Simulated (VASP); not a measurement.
Wanted: the native input for a VASP 6.6.1 run.

| Quantity | Value |
| --- | --- |
| Task | single point |
| Functional | PBE |
| Dispersion | D3(BJ) |
| Potentials or basis | VASP PAW PBE potentials, release 64 (Zn, Se) |
| Cutoff | 400 eV |
| k mesh | 9 × 9 × 1 |
| Occupations | gaussian, width 0.05 eV |
| Spin | no spin polarisation |
| Dipole correction | yes |
| Further INCAR settings | ALGO = Normal; EDIFF = 1e-06; NBANDS = 26; NELMDL = -8 |

The structure of ZnSe lies in POSCAR:

```
ZnSe
1.0
    4.0653987105      0.0000000000      0.0000000000
   -2.0326993553      3.5207385598      0.0000000000
    0.0000000000      0.0000000000     18.0124956059
Zn Se
2 2
Direct
    0.3333333333      0.6666666667      0.2640526836
    0.6666666667      0.3333333333      0.5641914273
    0.6666666667      0.3333333333      0.2498265703
    0.3333333333      0.6666666667      0.5499653141
```

One way to write it, as run:

INCAR

```
PREC = Accurate
ENCUT = 400
EDIFF = 1E-6
ISMEAR = 0
SIGMA = 0.05
LREAL = False
LASPH = True
NELM = 120
ALGO = Normal
ISIF = 2
LWAVE = False
LCHARG = False
LDIPOL = True
IDIPOL = 3
DIPOL = 0.5 0.5 0.407
GGA = PE
IVDW = 12
NBANDS = 26
GGA_COMPAT = False
NELMDL = -8
```

KPOINTS

```
regular mesh
0
Gamma
  9 9 1
```

Potentials or basis: VASP PAW PBE potentials, release 64 (Zn, Se).

Launch:

```console
$ cat potpaw_PBE.64/Zn/POTCAR potpaw_PBE.64/Se/POTCAR > POTCAR
$ mpirun -np 1 vasp_std > vasp.out
```

It gave:

The largest force is 0.045 eV/Å, the band gap on the k mesh is 1.33 eV and the dispersion energy per atom is -0.154 eV.

It took 66 s on 1 thread of Intel(R) Xeon(R) Platinum 8559C (Emerald Rapids) (shared host), peak memory 0.32 GiB.
